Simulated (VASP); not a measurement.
# AlGaN2 (P3m1) in VASP: further runs

Runs on AlGaN2. Level: LDA. Tasks: single point.

Everything below comes from runs of VASP 6.6.1. Logs are shortened: lines on timing, memory, paths and dates and some standing lists are left out, and cuts for length are marked.

## 1. The cell of the first run

It takes space group P3m1 (No. 156, trigonal). The conventional cell has a = 3.051 Å, b = 3.051 Å, c = 5.097 Å, α = 90.00°, β = 90.00°, γ = 120.00°. Within 2.5 Å of Al (site symmetry 3m) lie 4 N at 1.85 to 1.89 Å. Ga (site symmetry 3m) has 4 N at 1.88 to 1.96 Å within 2.5 Å. Within 2.5 Å of N (site symmetry 3m) lie 3 Al at 1.85 Å and 1 Ga at 1.96 Å. N (site symmetry 3m) has 3 Ga at 1.88 Å and 1 Al at 1.89 Å within 2.5 Å.

## 2. Single point, LDA (strain -0.030 along x and y, +0.000 along z)

The input, INCAR:

```
SYSTEM = AlGaN2
PREC = Accurate
ENCUT = 600
EDIFF = 1E-6
ISMEAR = 0
SIGMA = 0.05
LREAL = .False.
LASPH = .True.
NELM = 120
ALGO = Normal
ISIF = 2
LWAVE = .False.
LCHARG = .True.
LELF = .True.
LVHAR = .True.
NBANDS = 21
GGA_COMPAT = .False.
```

The input, KPOINTS:

```
Automatic mesh
0
Gamma
  9 9 6
  0 0 0
```

The input, POSCAR:

```
AlGaN2
1.0
    3.0509241648      0.0000000000      0.0000000000
   -1.5254620824      2.6421778317      0.0000000000
    0.0000000000      0.0000000000      5.0968937300
Al Ga N
1 1 2
Direct
    0.0000000000      0.0000000000      0.9992637700
    0.6666666667      0.3333333333      0.4971742100
    0.6666666667      0.3333333333      0.1118036400
    0.0000000000      0.0000000000      0.6281583900
```

Potentials or basis: VASP PAW LDA potentials, release 64 (Al, Ga_d, N).

On the command line:

```sh
> cat potpaw_LDA.64/Al/POTCAR potpaw_LDA.64/Ga_d/POTCAR potpaw_LDA.64/N/POTCAR > POTCAR
> mpirun -np 1 vasp_std > vasp.out
```

OUTCAR:

```text
SYSTEM = AlGaN2
   PREC = Accurate
   ENCUT = 600
   EDIFF = 1E-6
   ISMEAR = 0
   LREAL = .False.
   LASPH = .True.
   NELM = 120
   ISIF = 2

 ion  position               nearest neighbor table
   1  0.000  0.000  0.999-   3 1.85   3 1.85   3 1.85   4 1.89   2 3.09   2 3.09   2 3.09   2 3.11
                             2 3.11   2 3.11
   2  0.667  0.333  0.497-   4 1.88   4 1.88   4 1.88   3 1.96   1 3.09   1 3.09   1 3.09   1 3.11
                             1 3.11   1 3.11
   3  0.667  0.333  0.112-   1 1.85   1 1.85   1 1.85   2 1.96
   4  0.000  0.000  0.628-   2 1.88   2 1.88   2 1.88   1 1.89

  LATTYP: Found a hexagonal cell.
 ALAT       =     3.0509241648
 C/A-ratio  =     1.6706064965

  Lattice vectors:

 A1 = (   3.0509241648,   0.0000000000,   0.0000000000)
 A2 = (  -1.5254620824,   2.6421778317,   0.0000000000)
 A3 = (   0.0000000000,   0.0000000000,   5.0968937300)

Analysis of symmetry for initial positions (statically):
=====================================================================
 Subroutine PRICEL returns:
 Original cell was already a primitive cell.

 Routine SETGRP: Setting up the symmetry group for a
 hexagonal supercell.

 Subroutine GETGRP returns: Found  6 space group operations
 (whereof  6 operations were pure point group operations)
 out of a pool of 24 trial point group operations.

The static configuration has the point symmetry C_3v.

Analysis of symmetry for dynamics (positions and initial velocities):
=====================================================================
 Subroutine PRICEL returns:
 Original cell was already a primitive cell.

 Routine SETGRP: Setting up the symmetry group for a
 hexagonal supercell.

 Subroutine GETGRP returns: Found  6 space group operations
 (whereof  6 operations were pure point group operations)
 out of a pool of 24 trial point group operations.

The dynamic configuration has the point symmetry C_3v.

 Subroutine INISYM returns: Found  6 space group operations
 (whereof  6 operations are pure point group operations),
 and found     1 'primitive' translations

----------------------------------------------------------------------------------------

                                     Primitive cell

  volume of cell :      41.0865

  direct lattice vectors                    reciprocal lattice vectors
     3.050924165  0.000000000  0.000000000     0.327769537  0.189237830  0.000000000
    -1.525462082  2.642177832  0.000000000     0.000000000  0.378475660  0.000000000
     0.000000000  0.000000000  5.096893730     0.000000000  0.000000000  0.196197930

  length of vectors
     3.050924165  3.050924165  5.096893730     0.378475660  0.378475660  0.196197930

  position of ions in fractional coordinates (direct lattice)
     0.000000000  0.000000000  0.999263770
     0.666666667  0.333333333  0.497174210
     0.666666667  0.333333333  0.111803640
     0.000000000  0.000000000  0.628158390

  ion indices of the primitive-cell ions
   primitive index   ion index
                 1           1
                 2           2
                 3           3
                 4           4

----------------------------------------------------------------------------------------

 KPOINTS: Automatic mesh

Automatic generation of k-mesh.
 Grid dimensions read from file:
 generate k-points for:    9    9    6

 Generating k-lattice:

  Cartesian coordinates                     Fractional coordinates (reciprocal lattice)
     0.036418837  0.021026426  0.000000000     0.111111111 -0.000000000  0.000000000
     0.000000000  0.042052851  0.000000000     0.000000000  0.111111111  0.000000000
     0.000000000  0.000000000  0.032699655     0.000000000  0.000000000  0.166666667

  Length of vectors
     0.042052851  0.042052851  0.032699655

  Shift w.r.t. Gamma in fractional coordinates (k-lattice)
     0.000000000  0.000000000  0.000000000

 Subroutine IBZKPT returns following result:
 ===========================================

 Found     62 irreducible k-points:

 Following reciprocal coordinates:
            Coordinates               Weight
  0.000000  0.000000  0.000000      1.000000
  0.111111  0.000000  0.000000      6.000000
  0.222222 -0.000000  0.000000      6.000000
  0.333333 -0.000000  0.000000      6.000000
  0.444444 -0.000000  0.000000      6.000000
  0.111111  0.111111  0.000000      6.000000
[... 16 lines left out ...]
  0.222222  0.111111  0.166667     12.000000
 -0.111111  0.333333  0.166667     12.000000
 [... further k-points ...]
   k-points           NKPTS =     62   k-points in BZ     NKDIM =     62   number of bands    NBANDS=     21
   number of dos      NEDOS =    301   number of ions     NIONS =      4
   total plane-waves  NPLWV =  24192
   dimension x,y,z NGX =    24 NGY =   24 NGZ =   42
   dimension x,y,z NGXF=    48 NGYF=   48 NGZF=   84
   ions per type =               1   1   2
   NGX,Y,Z   is equivalent  to a cutoff of  13.08, 13.08, 13.70 a.u.
   NGXF,Y,Z  is equivalent  to a cutoff of  26.16, 26.16, 27.40 a.u.
 SYSTEM =  AlGaN2
   PREC   = accura    normal or accurate (medium, high low for compatibility)
   ISTART =      0    job   : 0-new  1-cont  2-samecut
   ICHARG =      2    charge: 1-file 2-atom 10-const
   ISPIN  =      1    spin polarized calculation?
   LNONCOLLINEAR =      F non collinear calculations
   LSORBIT =      F    spin-orbit coupling
   LASPH  =      T    aspherical Exc in radial PAW
   ENCUT  =  600.0 eV  44.10 Ry    6.64 a.u.   6.09  6.09 10.18*2*pi/ulx,y,z
   NELM   =    120;   NELMIN=  2; NELMDL= -5     # of ELM steps
   EDIFF  = 0.1E-05   stopping-criterion for ELM
   LREAL  =      F    real-space projection
[... 7 lines left out ...]
   TEBEG  =    0.0;   TEEND  =   0.0 temperature during run
   PSTRESS=    0.0 pullay stress
   NELECT =      26.0000    total number of electrons
   NUPDOWN=      -1.0000    fix difference up-down
   EMIN   =  10.00;   EMAX   =-10.00  energy-range for DOS
   EFERMI =   0.00;   METHOD = LEGACY
   ISMEAR =     0;   SIGMA  =   0.05  broadening in eV -4-tet -1-fermi 0-gaus
   EFERMI_NEDOS =   21; number of points for ismear=-14 and -15
   IALGO  =     38    algorithm
   IMIX   =      4    mixing-type and parameters
     AMIX     =   0.40;   BMIX     =  1.00
     AMIX_MAG =   1.60;   BMIX_MAG =  1.00
  volume/ion in A,a.u.               =      10.27        69.32
  Fermi-wavevector in a.u.,A,eV,Ry     =   1.405507  2.656023 26.877618  1.975449
  Thomas-Fermi vector in A             =   2.527961
   LORBIT       =      0    0 simple, 1 ext, 2 COOP (PROOUT), +10 PAW based schemes
   GGA     = CA    functional components
   LHFCALC =     F    Hartree Fock is set to
   AEXX    =    0.0000 exact exchange contribution
   IVDW    =     0    specifies the selected vdW correction
   LEPSILON=     F    determine dielectric tensor
   LRPA    =     F    only Hartree local field effects (RPA)
 non-spin polarized calculation
 Gauss-broadening in eV      SIGMA  =   0.05
  energy-cutoff  :      600.00
  volume of cell :       41.09
 maximum number of plane-waves:      1398
   NGX = 13   NGY = 13   NGZ = 21

 number of electron      25.9999990 magnetization

 Free energy of the ion-electron system (eV)
  ---------------------------------------------------
  ext. energy  EPLUGINS =         0.00000000
  ---------------------------------------------------
  free energy    TOTEN  =       -30.26131361 eV

  energy without entropy =      -30.26131361  energy(sigma->0) =      -30.26131361

 E-fermi :   6.4545     XC(G=0): -12.0112

 val. band max:        6.2520059431   @ k =   0.0000   0.0000   0.0000
 cond. band min:       9.4802935389   @ k =   0.0000   0.0000   0.0000
 fundamental gap:      3.2282875958
 Fermi energy:         6.4545122943

 k-point     1 :       0.0000    0.0000    0.0000
  band No.  band energies     occupation
      1      -9.8431      2.00000
      2      -8.3988      2.00000
      3      -7.1378      2.00000
      4      -7.1378      2.00000
      5      -6.7922      2.00000
      6      -6.7922      2.00000
[... 13 lines left out ...]
     20      18.9180      0.00000
     21      18.9180      0.00000

 k-point     2 :       0.1111    0.0000    0.0000
  band No.  band energies     occupation
      1      -9.6896      2.00000
      2      -8.3420      2.00000
      3      -7.1172      2.00000
      4      -7.1082      2.00000
      5      -6.8187      2.00000
      6      -6.7932      2.00000
[... 13 lines left out ...]
     20      18.4825      0.00000
     21      19.0800      0.00000

 k-point     3 :       0.2222   -0.0000    0.0000
  band No.  band energies     occupation
      1      -9.2942      2.00000
      2      -8.1962      2.00000
      3      -7.0381      2.00000
      4      -7.0289      2.00000
      5      -6.8532      2.00000
      6      -6.7891      2.00000
[... 13 lines left out ...]
     20      18.1203      0.00000
     21      19.5025      0.00000

 k-point     4 :       0.3333   -0.0000    0.0000
  band No.  band energies     occupation
      1      -8.8871      2.00000
      2      -7.9769      2.00000
      3      -6.9867      2.00000
      4      -6.9767      2.00000
      5      -6.7621      2.00000
      6      -6.6590      2.00000
[... 13 lines left out ...]
     20      18.3418      0.00000
     21      20.3467      0.00000

 k-point     5 :       0.4444   -0.0000    0.0000
  band No.  band energies     occupation
      1      -8.7038      2.00000
      2      -7.7689      2.00000
      3      -7.0090      2.00000
      4      -6.9537      2.00000
      5      -6.7252      2.00000
      6      -6.2323      2.00000
[... 13 lines left out ...]
     20      19.0526      0.00000
     21      20.4959      0.00000
[... 382 lines left out ...]
     20      18.4555      0.00000
     21      20.7826      0.00000

 k-point    22 :       0.1111    0.1111    0.1667
  band No.  band energies     occupation
      1      -9.3434      2.00000
      2      -8.2582      2.00000
      3      -7.0814      2.00000
      4      -7.0345      2.00000
      5      -6.8559      2.00000
      6      -6.7907      2.00000
[... 13 lines left out ...]
     20      18.2357      0.00000
     21      19.2592      0.00000

 k-point    23 :       0.2222    0.1111    0.1667
  band No.  band energies     occupation
      1      -8.9636      2.00000
      2      -8.0496      2.00000
      3      -7.0244      2.00000
      4      -6.9560      2.00000
      5      -6.8339      2.00000
      6      -6.7196      2.00000
[... 13 lines left out ...]
     20      18.1032      0.00000
     21      19.8060      0.00000

 k-point    24 :      -0.1111    0.3333    0.1667
  band No.  band energies     occupation
      1      -8.9694      2.00000
      2      -8.0413      2.00000
      3      -7.0195      2.00000
      4      -6.9382      2.00000
      5      -6.8466      2.00000
      6      -6.7214      2.00000
[... 13 lines left out ...]
     20      18.2530      0.00000
     21      19.8831      0.00000

 [... further k-points ...]

------------------------ aborting loop because EDIFF is reached ----------------------------------------

  FORCE on cell =-STRESS in cart. coord.  units (eV):
  Direction    XX          YY          ZZ          XY          YZ          ZX
  --------------------------------------------------------------------------------------
  -------------------------------------------------------------------------------------
  Total        3.6091954      3.6091954     -0.0433474      0.0000000     -0.0000000      0.0000000
  in kB      140.7414228    140.7414228     -1.6903418      0.0000000     -0.0000000      0.0000000
  external PRESSURE =      93.2641679 kB  Pullay stress =       0.0000000 kB

 VOLUME and BASIS-vectors are now :
 -----------------------------------------------------------------------------
  energy-cutoff  :      600.00
  volume of cell :       41.09
      direct lattice vectors                 reciprocal lattice vectors
     3.050924165  0.000000000  0.000000000     0.327769537  0.189237830  0.000000000
    -1.525462082  2.642177832  0.000000000     0.000000000  0.378475660  0.000000000
     0.000000000  0.000000000  5.096893730     0.000000000  0.000000000  0.196197930

 POSITION                                       TOTAL-FORCE (eV/Angst)
 -----------------------------------------------------------------------------------
      0.00000      0.00000      5.09314        -0.000000     -0.000000     -0.324984
      1.52546      0.88073      2.53404        -0.000000     -0.000000     -0.422861
      1.52546      0.88073      0.56985        -0.000000      0.000000      0.462124
      0.00000      0.00000      3.20166         0.000000      0.000000      0.285722
 -----------------------------------------------------------------------------------
    total drift:                               -0.000001     -0.000000      0.000903

  FREE ENERGIE OF THE ION-ELECTRON SYSTEM (eV)
  ---------------------------------------------------
  free  energy   TOTEN  =       -30.2613136059 eV

  energy  without entropy=      -30.2613136059  energy(sigma->0) =      -30.26131361
```

Wall time 32 s (1 thread of Intel Xeon (Emerald Rapids), shared host); peak memory 0.19 GiB.

Results:

```
Free energy            : -30.2613 eV
Pressure               : 9.3 GPa
Largest force          : 0.462 eV/Å
Band gap on the k mesh : 3.23 eV
```

Forces in eV/Å, atoms in the order of the input:
```
Al   0.000  0.000 -0.325
Ga   0.000  0.000 -0.423
N    0.000  0.000  0.462
N    0.000  0.000  0.286
```

Stress tensor (GPa, compression positive):
```
14.07  0.00  0.00
 0.00 14.07  0.00
 0.00  0.00 -0.17
```

Caveat: the cell differs from its parent crystal (strain -0.030 along x and y, +0.000 along z); the stress differs along the axes, from -0 to 14 GPa.

(Continued in part 2 of 2.)
